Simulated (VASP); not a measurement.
Runs of VASP 6.6.1 on GaP. The structure is that of space group F-43m (No. 216), or close to it. The cells are those of the table. 

```csv
cell,gap on the mesh (eV),pressure (GPa)
"a = 3.806, b = 3.806, c = 3.854 Å, angles 59.6, 59.6, 60.8°, 2 atoms",1.60,2.3
"a = 3.952, b = 3.952, c = 3.854 Å, angles 60.8, 60.8, 58.4°, 2 atoms",(b),-3.9
"a = 3.999, b = 3.999, c = 4.047 Å, angles 59.6, 59.6, 60.8°, 2 atoms",1.21,(a)
"a = 3.999, b = 3.999, c = 3.950 Å, angles 60.4, 60.4, 59.2°, 2 atoms",(c),-6.9
"a = 3.903, b = 3.903, c = 3.854 Å, angles 60.4, 60.4, 59.2°, 2 atoms",1.81,-2.1
"a = 3.903, b = 3.903, c = 3.950 Å, angles 59.6, 59.6, 60.8°, 2 atoms",1.73,-3.9
```

Alike in all rows: task single point; level r2SCAN; potentials or basis VASP PAW PBE potentials, release 64 (Ga_d, P); no spin polarisation; k mesh 8 × 8 × 8; cutoff (eV) 520; smearing gaussian 0.05 eV.

**Question.** Fill in the values left out.

**Answer.** (a) -8.2; (b) 1.72; (c) 1.45.

Caveats: the PAW data sets were made with another functional, which shifts forces and pressure a little; the cell stands under tension (at least some runs).

A k mesh can miss the band edges, and the runs leave out spin-orbit coupling on Ga.

Cost: 6 timed runs behind this (r2SCAN single point; inputs of 2 atoms) took 94 s to 2.4 min of wall time each (median 2.1 min), on one MPI rank of Intel Xeon Platinum 8488C (Sapphire Rapids). Launch command: `mpirun -np 1 vasp_std > vasp.out`. The hosts were shared with other jobs, which can slow a run.
